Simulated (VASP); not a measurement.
# MoSeS in VASP: single point with LDA

Aim: the single point of MoSeS with LDA.

All numbers are computed with VASP 6.6.1; they aren't measurements. Logs are shortened: lines on timing, memory, paths and dates and some standing lists are left out, and cuts for length are marked.

**1. The cell of the first run**

The cell holds a slab with vacuum, 3 atoms: a = 3.227 Å, b = 3.227 Å, c = 24.320 Å, α = 90.00°, β = 90.00°, γ = 120.00°.

**2. Single point, LDA**

INCAR

```
SYSTEM = MoSeS
  PREC = Accurate
  ENCUT = 400
  EDIFF = 1E-6
  ISMEAR = 0
  SIGMA = 0.04
  LREAL = .FALSE.
  LASPH = .TRUE.
  NELM = 120
  ALGO = Normal
  ISIF = 2
  LWAVE = .FALSE.
  LCHARG = .FALSE.
  LDIPOL = .TRUE.
  IDIPOL = 3
  DIPOL = 0.5 0.5 0.619
  GGA = CA
  NBANDS = 20
  GGA_COMPAT = .FALSE.
  NELMDL = -8
```

KPOINTS

```
regular mesh
0
G
  12 12 1
  0 0 0
```

POSCAR

```
MoSeS
1.0
    3.2273992513      0.0000000000      0.0000000000
   -1.6136996256      2.7950097398      0.0000000000
    0.0000000000      0.0000000000     24.3200000000
S Mo Se
1 1 1
Direct
    0.0000000000      0.0000000000      0.5545381543
    0.3333333333      0.6666666667      0.6161669657
    0.0000000000      0.0000000000      0.6850832410
```

Potentials or basis: VASP PAW LDA potentials, release 64 (S, Mo_sv, Se).

Command:

```bash
> cat potpaw_LDA.64/S/POTCAR potpaw_LDA.64/Mo_sv/POTCAR potpaw_LDA.64/Se/POTCAR > POTCAR
> mpirun -np 1 vasp_std > vasp.out
```

OUTCAR:

```text
SYSTEM = MoSeS
   PREC = Accurate
   ENCUT = 400
   EDIFF = 1E-6
   ISMEAR = 0
   LREAL = .FALSE.
   LASPH = .TRUE.
   NELM = 120
   ISIF = 2
   GGA = CA
   NELMDL = -8

 ion  position               nearest neighbor table
   1  0.000  0.000  0.555-   2 2.39   2 2.39   2 2.39
   2  0.333  0.667  0.616-   1 2.39   1 2.39   1 2.39   3 2.51   3 2.51   3 2.51
   3  0.000  0.000  0.685-   2 2.51   2 2.51   2 2.51

  LATTYP: Found a hexagonal cell.
 ALAT       =     3.2273992513
 C/A-ratio  =     7.5354792222

  Lattice vectors:

 A1 = (   3.2273992513,   0.0000000000,   0.0000000000)
 A2 = (  -1.6136996256,   2.7950097398,   0.0000000000)
 A3 = (   0.0000000000,   0.0000000000,  24.3200000000)

Analysis of symmetry for initial positions (statically):
=====================================================================
 Subroutine PRICEL returns:
 Original cell was already a primitive cell.

 Routine SETGRP: Setting up the symmetry group for a
 hexagonal supercell.

 Subroutine GETGRP returns: Found  6 space group operations
 (whereof  6 operations were pure point group operations)
 out of a pool of 24 trial point group operations.

The static configuration has the point symmetry C_3v.

Analysis of symmetry for dynamics (positions and initial velocities):
=====================================================================
 Subroutine PRICEL returns:
 Original cell was already a primitive cell.

 Routine SETGRP: Setting up the symmetry group for a
 hexagonal supercell.

 Subroutine GETGRP returns: Found  6 space group operations
 (whereof  6 operations were pure point group operations)
 out of a pool of 24 trial point group operations.

The dynamic configuration has the point symmetry C_3v.

 Subroutine INISYM returns: Found  6 space group operations
 (whereof  6 operations are pure point group operations),
 and found     1 'primitive' translations

----------------------------------------------------------------------------------------

                                     Primitive cell

  volume of cell :     219.3813

  direct lattice vectors                    reciprocal lattice vectors
     3.227399251  0.000000000  0.000000000     0.309847007  0.178890253  0.000000000
    -1.613699626  2.795009740  0.000000000     0.000000000  0.357780506  0.000000000
     0.000000000  0.000000000 24.320000000     0.000000000  0.000000000  0.041118421

  length of vectors
     3.227399251  3.227399251 24.320000000     0.357780506  0.357780506  0.041118421

  position of ions in fractional coordinates (direct lattice)
     0.000000000  0.000000000  0.554538154
     0.333333333  0.666666667  0.616166966
     0.000000000  0.000000000  0.685083241

  ion indices of the primitive-cell ions
   primitive index   ion index
                 1           1
                 2           2
                 3           3

----------------------------------------------------------------------------------------

 KPOINTS: regular mesh

Automatic generation of k-mesh.
 Grid dimensions read from file:
 generate k-points for:   12   12    1

 Generating k-lattice:

  Cartesian coordinates                     Fractional coordinates (reciprocal lattice)
     0.025820584  0.014907521  0.000000000     0.083333333 -0.000000000  0.000000000
     0.000000000  0.029815042  0.000000000     0.000000000  0.083333333  0.000000000
     0.000000000  0.000000000  0.041118421     0.000000000  0.000000000  1.000000000

  Length of vectors
     0.029815042  0.029815042  0.041118421

  Shift w.r.t. Gamma in fractional coordinates (k-lattice)
     0.000000000  0.000000000  0.000000000

 Subroutine IBZKPT returns following result:
 ===========================================

 Found     19 irreducible k-points:

 Following reciprocal coordinates:
            Coordinates               Weight
  0.000000  0.000000  0.000000      1.000000
  0.083333  0.000000  0.000000      6.000000
  0.166667  0.000000  0.000000      6.000000
  0.250000  0.000000  0.000000      6.000000
  0.333333  0.000000  0.000000      6.000000
  0.416667 -0.000000  0.000000      6.000000
[... 11 lines left out ...]
  0.333333  0.250000  0.000000     12.000000
  0.333333  0.333333  0.000000      2.000000
   k-points           NKPTS =     19   k-points in BZ     NKDIM =     19   number of bands    NBANDS=     20
   number of dos      NEDOS =    301   number of ions     NIONS =      3
   total plane-waves  NPLWV =  92160
   dimension x,y,z NGX =    24 NGY =   24 NGZ =  160
   dimension x,y,z NGXF=    48 NGYF=   48 NGZF=  320
   ions per type =               1   1   1
   NGX,Y,Z   is equivalent  to a cutoff of  12.36, 12.36, 10.94 a.u.
   NGXF,Y,Z  is equivalent  to a cutoff of  24.73, 24.73, 21.87 a.u.
 SYSTEM =  MoSeS
   PREC   = accura    normal or accurate (medium, high low for compatibility)
   ISTART =      0    job   : 0-new  1-cont  2-samecut
   ICHARG =      2    charge: 1-file 2-atom 10-const
   ISPIN  =      1    spin polarized calculation?
   LNONCOLLINEAR =      F non collinear calculations
   LSORBIT =      F    spin-orbit coupling
   LASPH  =      T    aspherical Exc in radial PAW
   ENCUT  =  400.0 eV  29.40 Ry    5.42 a.u.   5.26  5.26 39.66*2*pi/ulx,y,z
   NELM   =    120;   NELMIN=  2; NELMDL= -8     # of ELM steps
   EDIFF  = 0.1E-05   stopping-criterion for ELM
   LREAL  =      F    real-space projection
   EDIFFG = 0.1E-04   stopping-criterion for IOM
   NSW    =      0    number of steps for IOM
   IBRION =     -1    ionic relax: 0-MD 1-quasi-New 2-CG
   NFREE  =      0    steps in history (QN), initial steepest desc. (CG)
   ISIF   =      2    stress and relaxation
   ISYM   =      2    0-nonsym 1-usesym 2-fastsym
   POTIM  = 0.5000    time-step for ionic-motion
   TEBEG  =    0.0;   TEEND  =   0.0 temperature during run
   PSTRESS=    0.0 pullay stress
   NELECT =      26.0000    total number of electrons
   NUPDOWN=      -1.0000    fix difference up-down
   EMIN   =  10.00;   EMAX   =-10.00  energy-range for DOS
   EFERMI =   0.00;   METHOD = LEGACY
   ISMEAR =     0;   SIGMA  =   0.04  broadening in eV -4-tet -1-fermi 0-gaus
   EFERMI_NEDOS =   21; number of points for ismear=-14 and -15
   IALGO  =     38    algorithm
   IMIX   =      4    mixing-type and parameters
     AMIX     =   0.40;   BMIX     =  1.00
     AMIX_MAG =   1.60;   BMIX_MAG =  1.00
  volume/ion in A,a.u.               =      73.13       493.49
  Fermi-wavevector in a.u.,A,eV,Ry     =   0.804142  1.519608  8.798131  0.646644
  Thomas-Fermi vector in A             =   1.912143
   LORBIT       =      0    0 simple, 1 ext, 2 COOP (PROOUT), +10 PAW based schemes
   GGA     = CA    functional components
   LHFCALC =     F    Hartree Fock is set to
   AEXX    =    0.0000 exact exchange contribution
   IVDW    =     0    specifies the selected vdW correction
   LEPSILON=     F    determine dielectric tensor
   LRPA    =     F    only Hartree local field effects (RPA)
 non-spin polarized calculation
 Gauss-broadening in eV      SIGMA  =   0.04
  energy-cutoff  :      400.00
  volume of cell :      219.38
 maximum number of plane-waves:      4009
 NGX is ok and might be reduce to    24
   NGX = 11   NGY = 11   NGZ = 79

 dipolmoment           0.000000      0.000000      0.000012 electrons x Angstroem

 number of electron      25.9999999 magnetization

 dipolmoment           0.000000      0.000000     -0.034514 electrons x Angstroem

 Free energy of the ion-electron system (eV)
  ---------------------------------------------------
  ext. energy  EPLUGINS =         0.00000000
  ---------------------------------------------------
  free energy    TOTEN  =       -23.39599964 eV

  energy without entropy =      -23.39599964  energy(sigma->0) =      -23.39599964

 E-fermi :  -2.3664     XC(G=0):  -3.2858

 val. band max:       -2.6854113924   @ k =   0.0000   0.0000   0.0000
 cond. band min:      -1.1857812025   @ k =   0.3333   0.3333   0.0000
 fundamental gap:      1.4996301899
 Fermi energy:        -2.3663647902

 k-point     1 :       0.0000    0.0000    0.0000
  band No.  band energies     occupation
      1     -63.1599      2.00000
      2     -37.5302      2.00000
      3     -37.3137      2.00000
      4     -37.3137      2.00000
      5     -17.0534      2.00000
      6     -15.6169      2.00000
[... 12 lines left out ...]
     19       3.0281      0.00000
     20       3.1746      0.00000

 k-point     2 :       0.0833    0.0000    0.0000
  band No.  band energies     occupation
      1     -63.1578      2.00000
      2     -37.5255      2.00000
      3     -37.3371      2.00000
      4     -37.3191      2.00000
      5     -16.9523      2.00000
      6     -15.5696      2.00000
[... 12 lines left out ...]
     19       3.2241      0.00000
     20       3.3318      0.00000

 k-point     3 :       0.1667    0.0000    0.0000
  band No.  band energies     occupation
      1     -63.1518      2.00000
      2     -37.5128      2.00000
      3     -37.3998      2.00000
      4     -37.3335      2.00000
      5     -16.6638      2.00000
      6     -15.4350      2.00000
[... 12 lines left out ...]
     19       3.6215      0.00000
     20       3.7493      0.00000

 k-point     4 :       0.2500    0.0000    0.0000
  band No.  band energies     occupation
      1     -63.1435      2.00000
      2     -37.4953      2.00000
      3     -37.4842      2.00000
      4     -37.3530      2.00000
      5     -16.2337      2.00000
      6     -15.2369      2.00000
[... 314 lines left out ...]
 k-point    18 :       0.3333    0.2500    0.0000
  band No.  band energies     occupation
      1     -63.1241      2.00000
      2     -37.5928      2.00000
      3     -37.4885      2.00000
      4     -37.4537      2.00000
      5     -14.9912      2.00000
      6     -14.6360      2.00000
[... 12 lines left out ...]
     19       5.1798      0.00000
     20       6.2698      0.00000

 k-point    19 :       0.3333    0.3333    0.0000
  band No.  band energies     occupation
      1     -63.1230      2.00000
      2     -37.5688      2.00000
      3     -37.5267      2.00000
      4     -37.4515      2.00000
      5     -14.9138      2.00000
      6     -14.5894      2.00000
[... 12 lines left out ...]
     19       4.4601      0.00000
     20       6.6175      0.00000

------------------------ aborting loop because EDIFF is reached ----------------------------------------

 vacuum level on the upper side and lower side of the slab       (xc-potential included)        -0.345         0.330

  FORCE on cell =-STRESS in cart. coord.  units (eV):
  Direction    XX          YY          ZZ          XY          YZ          ZX
  --------------------------------------------------------------------------------------
  -------------------------------------------------------------------------------------
  Total       -1.2160255     -1.2160255      0.0925892     -0.0000000      0.0000000     -0.0000000
  in kB       -8.8808325     -8.8808325      0.6761943     -0.0000000      0.0000000     -0.0000000
  external PRESSURE =      -5.6951569 kB  Pullay stress =       0.0000000 kB

 VOLUME and BASIS-vectors are now :
 -----------------------------------------------------------------------------
  energy-cutoff  :      400.00
  volume of cell :      219.38
      direct lattice vectors                 reciprocal lattice vectors
     3.227399251  0.000000000  0.000000000     0.309847007  0.178890253  0.000000000
    -1.613699626  2.795009740  0.000000000     0.000000000  0.357780506  0.000000000
     0.000000000  0.000000000 24.320000000     0.000000000  0.000000000  0.041118421

 POSITION                                       TOTAL-FORCE (eV/Angst)
 -----------------------------------------------------------------------------------
      0.00000      0.00000     13.48637        -0.000000      0.000000     -0.082412
     -0.00000      1.86334     14.98518         0.000000     -0.000000      0.044193
      0.00000      0.00000     16.66122        -0.000000      0.000000      0.038219
 -----------------------------------------------------------------------------------
    total drift:                                0.000000     -0.000000     -0.000639

  FREE ENERGIE OF THE ION-ELECTRON SYSTEM (eV)
  ---------------------------------------------------
  free  energy   TOTEN  =       -23.3959996394 eV

  energy  without entropy=      -23.3959996394  energy(sigma->0) =      -23.39599964

 vacuum level on the upper side and lower side of the slab         2.823         3.517
```

Wall time 56 s (1 thread of Intel Xeon Platinum 8488C (Sapphire Rapids), shared host); peak memory 0.26 GiB.

Results:

- Free energy: -23.3960 eV
- Largest force: 0.082 eV/Å
- Band gap on the k mesh: 1.50 eV (least direct gap 1.59 eV)

Forces on the atoms (eV/Å):
```
S    0.000  0.000 -0.082
Mo   0.000  0.000  0.044
Se   0.000  0.000  0.038
```

Levels at points of the mesh, in eV from the valence-band top:
```tsv
k point	band 11	band 12	band 13	band 14	band 15	band 16
(0.00, 0.00, 0.00)	-1.33	-1.33	0.00	2.85	2.85	3.23
(0.50, 0.00, 0.00)	-1.86	-0.82	-0.66	2.07	2.52	3.72
```
